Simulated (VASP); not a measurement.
# Ca3ZnC (Pm-3m) in VASP: settings compared

Ca3ZnC is run at these levels: r2SCAN+D3(BJ), r2SCAN; tasks: single point.

All numbers are computed with VASP 6.6.1; they aren't measurements. Logs are shortened: lines on timing, memory, paths and dates and some standing lists are left out, and cuts for length are marked.

## (1) The cell of the first run

It takes space group Pm-3m (No. 221, cubic). Conventional cell: a = 4.558 Å, b = 4.558 Å, c = 4.558 Å, α = 90.00°, β = 90.00°, γ = 90.00°. Within 3.0 Å of C (site symmetry m-3m) lie 6 Ca at 2.28 Å. Zn (site symmetry m-3m) has 12 Ca at 3.22 Å and 8 C at 3.95 Å within 4.2 Å. Within 3.0 Å of Ca (site symmetry 4/mmm) lie 2 C at 2.28 Å.

## (2) Single point, r2SCAN+D3(BJ)

Contents of POSCAR:

```
Ca3ZnC
1.0
    4.5579620000      0.0000000000      0.0000000000
    0.0000000000      4.5579620000      0.0000000000
    0.0000000000      0.0000000000      4.5579620000
C Zn Ca
1 1 3
Direct
    0.5000000000      0.5000000000      0.5000000000
    0.0000000000      0.0000000000      0.0000000000
    0.0000000000      0.5000000000      0.5000000000
    0.5000000000      0.0000000000      0.5000000000
    0.5000000000      0.5000000000      0.0000000000
```

Contents of INCAR.step1:

```
PREC = Accurate ; ENCUT = 660
ISMEAR = -1 ; SIGMA = 0.0151
LREAL = F ; LASPH = T
NELM = 120 ; NBANDS = 31
GGA = PE ; ALGO = Normal
EDIFF = 1E-5 ; LWAVE = T
LCHARG = F ; GGA_COMPAT = F
```

Contents of INCAR.step2:

```
PREC = Accurate ; ENCUT = 660
EDIFF = 1E-6 ; ISMEAR = -1
SIGMA = 0.0151 ; LREAL = F
LASPH = T ; NELM = 120
ALGO = Normal ; ISIF = 2
LWAVE = F ; LCHARG = F
METAGGA = R2SCAN ; LMIXTAU = T
IVDW = 12 ; VDW_S6 = 1.0
VDW_S8 = 0.78981345 ; VDW_A1 = 0.49484001
VDW_A2 = 5.73083694 ; NBANDS = 31
ISTART = 1 ; GGA_COMPAT = F
```

Contents of KPOINTS:

```
regular mesh
0
Gamma
  4 4 4
```

Potentials or basis: VASP PAW PBE potentials, release 64 (C, Zn, Ca_sv).

Started as:

```bash
cat potpaw_PBE.64/C/POTCAR potpaw_PBE.64/Zn/POTCAR potpaw_PBE.64/Ca_sv/POTCAR > POTCAR
cp INCAR.step1 INCAR
mpirun -np 1 vasp_std > vasp.out
cp INCAR.step2 INCAR
mpirun -np 1 vasp_std > vasp.out
```

OUTCAR:

```text
PREC = Accurate
   ENCUT = 660
   EDIFF = 1E-6
   ISMEAR = -1
   LREAL = F
   LASPH = T
   NELM = 120
   ISIF = 2
   METAGGA = R2SCAN
   IVDW = 12
   ISTART = 1
 IVDW          = 12

 ion  position               nearest neighbor table
   1  0.500  0.500  0.500-   3 2.28   4 2.28   5 2.28   5 2.28   4 2.28   3 2.28
   2  0.000  0.000  0.000-
   3  0.000  0.500  0.500-   1 2.28   1 2.28
   4  0.500  0.000  0.500-   1 2.28   1 2.28
   5  0.500  0.500  0.000-   1 2.28   1 2.28

  LATTYP: Found a simple cubic cell.
 ALAT       =     4.5579620000

  Lattice vectors:

 A1 = (   4.5579620000,   0.0000000000,   0.0000000000)
 A2 = (   0.0000000000,   4.5579620000,   0.0000000000)
 A3 = (   0.0000000000,   0.0000000000,   4.5579620000)

Analysis of symmetry for initial positions (statically):
=====================================================================
 Subroutine PRICEL returns:
 Original cell was already a primitive cell.

 Routine SETGRP: Setting up the symmetry group for a
 simple cubic supercell.

 Subroutine GETGRP returns: Found 48 space group operations
 (whereof 48 operations were pure point group operations)
 out of a pool of 48 trial point group operations.

The static configuration has the point symmetry O_h .

Analysis of symmetry for dynamics (positions and initial velocities):
=====================================================================
 Subroutine PRICEL returns:
 Original cell was already a primitive cell.

 Routine SETGRP: Setting up the symmetry group for a
 simple cubic supercell.

 Subroutine GETGRP returns: Found 48 space group operations
 (whereof 48 operations were pure point group operations)
 out of a pool of 48 trial point group operations.

The dynamic configuration has the point symmetry O_h .

 Subroutine INISYM returns: Found 48 space group operations
 (whereof 48 operations are pure point group operations),
 and found     1 'primitive' translations

----------------------------------------------------------------------------------------

                                     Primitive cell

  volume of cell :      94.6917

  direct lattice vectors                    reciprocal lattice vectors
     4.557962000  0.000000000  0.000000000     0.219396300  0.000000000  0.000000000
     0.000000000  4.557962000  0.000000000     0.000000000  0.219396300  0.000000000
     0.000000000  0.000000000  4.557962000     0.000000000  0.000000000  0.219396300

  length of vectors
     4.557962000  4.557962000  4.557962000     0.219396300  0.219396300  0.219396300

  position of ions in fractional coordinates (direct lattice)
     0.500000000  0.500000000  0.500000000
     0.000000000  0.000000000  0.000000000
     0.000000000  0.500000000  0.500000000
     0.500000000  0.000000000  0.500000000
     0.500000000  0.500000000  0.000000000

  ion indices of the primitive-cell ions
   primitive index   ion index
                 1           1
                 2           2
                 3           3
                 4           4
                 5           5

----------------------------------------------------------------------------------------

 KPOINTS: regular mesh

Automatic generation of k-mesh.
 Grid dimensions read from file:
 generate k-points for:    4    4    4

 Generating k-lattice:

  Cartesian coordinates                     Fractional coordinates (reciprocal lattice)
     0.054849075  0.000000000  0.000000000     0.250000000  0.000000000  0.000000000
     0.000000000  0.054849075  0.000000000     0.000000000  0.250000000  0.000000000
     0.000000000  0.000000000  0.054849075     0.000000000  0.000000000  0.250000000

  Length of vectors
     0.054849075  0.054849075  0.054849075

  Shift w.r.t. Gamma in fractional coordinates (k-lattice)
     0.000000000  0.000000000  0.000000000

 Subroutine IBZKPT returns following result:
 ===========================================

 Found     10 irreducible k-points:

 Following reciprocal coordinates:
            Coordinates               Weight
  0.000000  0.000000  0.000000      1.000000
  0.250000  0.000000  0.000000      6.000000
  0.500000  0.000000  0.000000      3.000000
  0.250000  0.250000  0.000000     12.000000
  0.500000  0.250000  0.000000     12.000000
  0.500000  0.500000  0.000000      3.000000
  0.250000  0.250000  0.250000      8.000000
  0.500000  0.250000  0.250000     12.000000
  0.500000  0.500000  0.250000      6.000000
  0.500000  0.500000  0.500000      1.000000
   k-points           NKPTS =     10   k-points in BZ     NKDIM =     10   number of bands    NBANDS=     31
   number of dos      NEDOS =    301   number of ions     NIONS =      5
   total plane-waves  NPLWV =  64000
   dimension x,y,z NGX =    40 NGY =   40 NGZ =   40
   dimension x,y,z NGXF=    80 NGYF=   80 NGZF=   80
   ions per type =               1   1   3
   NGX,Y,Z   is equivalent  to a cutoff of  14.59, 14.59, 14.59 a.u.
   NGXF,Y,Z  is equivalent  to a cutoff of  29.18, 29.18, 29.18 a.u.
 SYSTEM =  unknown system
   PREC   = accura    normal or accurate (medium, high low for compatibility)
   ISTART =      1    job   : 0-new  1-cont  2-samecut
   ICHARG =      0    charge: 1-file 2-atom 10-const
   ISPIN  =      1    spin polarized calculation?
   LNONCOLLINEAR =      F non collinear calculations
   LSORBIT =      F    spin-orbit coupling
   LASPH  =      T    aspherical Exc in radial PAW
   ENCUT  =  660.0 eV  48.51 Ry    6.96 a.u.   9.55  9.55  9.55*2*pi/ulx,y,z
   NELM   =    120;   NELMIN=  2; NELMDL=  0     # of ELM steps
   EDIFF  = 0.1E-05   stopping-criterion for ELM
   LREAL  =      F    real-space projection
   EDIFFG = 0.1E-04   stopping-criterion for IOM
   NSW    =      0    number of steps for IOM
   IBRION =     -1    ionic relax: 0-MD 1-quasi-New 2-CG
   NFREE  =      0    steps in history (QN), initial steepest desc. (CG)
   ISIF   =      2    stress and relaxation
   ISYM   =      2    0-nonsym 1-usesym 2-fastsym
   POTIM  = 0.5000    time-step for ionic-motion
   TEBEG  =    0.0;   TEEND  =   0.0 temperature during run
   PSTRESS=    0.0 pullay stress
   NELECT =      46.0000    total number of electrons
   NUPDOWN=      -1.0000    fix difference up-down
   EMIN   =  10.00;   EMAX   =-10.00  energy-range for DOS
   EFERMI =   0.00;   METHOD = LEGACY
   ISMEAR =    -1;   SIGMA  =   0.02  broadening in eV -4-tet -1-fermi 0-gaus
   EFERMI_NEDOS =   21; number of points for ismear=-14 and -15
   IALGO  =     38    algorithm
   IMIX   =      4    mixing-type and parameters
     AMIX     =   0.40;   BMIX     =  1.00
     AMIX_MAG =   1.60;   BMIX_MAG =  1.00
  volume/ion in A,a.u.               =      18.94       127.80
  Fermi-wavevector in a.u.,A,eV,Ry     =   1.286935  2.431955 22.534005  1.656203
  Thomas-Fermi vector in A             =   2.418980
   LORBIT       =      0    0 simple, 1 ext, 2 COOP (PROOUT), +10 PAW based schemes
   METAGGA = R2SCAN    functional components
   LHFCALC =     F    Hartree Fock is set to
   AEXX    =    0.0000 exact exchange contribution
   IVDW    =    12    specifies the selected vdW correction
   LEPSILON=     F    determine dielectric tensor
   LRPA    =     F    only Hartree local field effects (RPA)
 non-spin polarized calculation
  energy-cutoff  :      660.00
  volume of cell :       94.69
 maximum number of plane-waves:      3743
 NGX is ok and might be reduce to    40

 number of electron      45.9999979 magnetization

 Free energy of the ion-electron system (eV)
  ---------------------------------------------------
  ext. energy  EPLUGINS =         0.00000000
  ---------------------------------------------------
  free energy    TOTEN  =       -37.38956193 eV

  energy without entropy =      -37.37934217  energy(sigma->0) =      -37.38445205

 E-fermi :   3.9061     XC(G=0): -10.6878

 val. band max:        3.8373579186   @ k =   0.5000   0.5000   0.5000
 cond. band min:       3.9117446338   @ k =   0.2500   0.0000   0.0000
 fundamental gap:      0.0743867152
 Fermi energy:         3.9061393070

 k-point     1 :       0.0000    0.0000    0.0000
  band No.  band energies     occupation
      1     -37.6230      2.00000
      2     -37.4455      2.00000
      3     -37.4455      2.00000
      4     -18.1639      2.00000
      5     -18.1639      2.00000
      6     -18.1639      2.00000
[... 23 lines left out ...]
     30       6.8515      0.00000
     31       9.3453      0.00000

 k-point     2 :       0.2500    0.0000    0.0000
  band No.  band energies     occupation
      1     -37.6003      2.00000
      2     -37.4680      2.00000
      3     -37.4452      2.00000
      4     -18.1087      2.00000
      5     -18.1087      2.00000
      6     -18.0955      2.00000
[... 23 lines left out ...]
     30       8.0743      0.00000
     31       8.8415      0.00000

 k-point     3 :       0.5000    0.0000    0.0000
  band No.  band energies     occupation
      1     -37.5637      2.00000
      2     -37.5044      2.00000
      3     -37.4448      2.00000
      4     -18.0292      2.00000
      5     -18.0292      2.00000
      6     -17.9594      2.00000
[... 23 lines left out ...]
     30       9.1150      0.00000
     31       9.1150      0.00000

 k-point     4 :       0.2500    0.2500    0.0000
  band No.  band energies     occupation
      1     -37.5801      2.00000
      2     -37.4746      2.00000
      3     -37.4579      2.00000
      4     -18.1702      2.00000
      5     -18.0519      2.00000
      6     -17.9745      2.00000
[... 159 lines left out ...]
     30       8.1554      0.00000
     31       9.0768      0.00000

 k-point     9 :       0.5000    0.5000    0.2500
  band No.  band energies     occupation
      1     -37.5032      2.00000
      2     -37.5030      2.00000
      3     -37.5030      2.00000
      4     -18.4063      2.00000
      5     -18.1592      2.00000
      6     -18.0718      2.00000
[... 23 lines left out ...]
     30       7.9040      0.00000
     31       8.4566      0.00000

 k-point    10 :       0.5000    0.5000    0.5000
  band No.  band energies     occupation
      1     -37.5026      2.00000
      2     -37.5026      2.00000
      3     -37.5026      2.00000
      4     -18.5546      2.00000
      5     -18.1556      2.00000
      6     -18.1556      2.00000
[... 23 lines left out ...]
     30       8.1034      0.00000
     31       8.1034      0.00000

------------------------ aborting loop because EDIFF is reached ----------------------------------------

 Edisp (eV)   -0.82502

 E8    (eV) :    -0.3117

  FORCE on cell =-STRESS in cart. coord.  units (eV):
  Direction    XX          YY          ZZ          XY          YZ          ZX
  --------------------------------------------------------------------------------------
  -------------------------------------------------------------------------------------
  Total      12.39066    12.39066    12.39066     0.00000     0.00000    -0.00000
  in kB     209.64914   209.64914   209.64914     0.00000     0.00000    -0.00000
  external pressure =      209.65 kB  Pullay stress =        0.00 kB

 VOLUME and BASIS-vectors are now :
 -----------------------------------------------------------------------------
  energy-cutoff  :      660.00
  volume of cell :       94.69
      direct lattice vectors                 reciprocal lattice vectors
     4.557962000  0.000000000  0.000000000     0.219396300  0.000000000  0.000000000
     0.000000000  4.557962000  0.000000000     0.000000000  0.219396300  0.000000000
     0.000000000  0.000000000  4.557962000     0.000000000  0.000000000  0.219396300

 POSITION                                       TOTAL-FORCE (eV/Angst)
 -----------------------------------------------------------------------------------
      2.27898      2.27898      2.27898         0.000000      0.000000      0.000000
      0.00000      0.00000      0.00000         0.000000      0.000000      0.000000
      0.00000      2.27898      2.27898         0.000000      0.000000      0.000000
      2.27898      0.00000      2.27898         0.000000      0.000000      0.000000
      2.27898      2.27898      0.00000         0.000000      0.000000      0.000000
 -----------------------------------------------------------------------------------
    total drift:                               -0.000000     -0.000000     -0.000000

  FREE ENERGIE OF THE ION-ELECTRON SYSTEM (eV)
  ---------------------------------------------------
  free  energy   TOTEN  =       -38.2145807930 eV

  energy  without entropy=      -38.2043610396  energy(sigma->0) =      -38.20947092
```

It took 4.3 min on 1 thread of Intel Xeon 8481C, shared host; peak memory 0.29 GiB.

What came out:

```
Free energy                : -38.2146 eV
Pressure                   : 21.0 GPa
Band gap on the k mesh     : zero (bands 23 and 24 overlap by 1.36 eV)
Dispersion energy per atom : -0.165 eV
```

Caveat: three body term missing; the cell stands under pressure; the PAW data sets were made with another functional, which shifts forces and pressure a little.

(Continued in part 2 of 2.)

The gap in the log of VASP goes by the Fermi energy; the results here count the filled bands.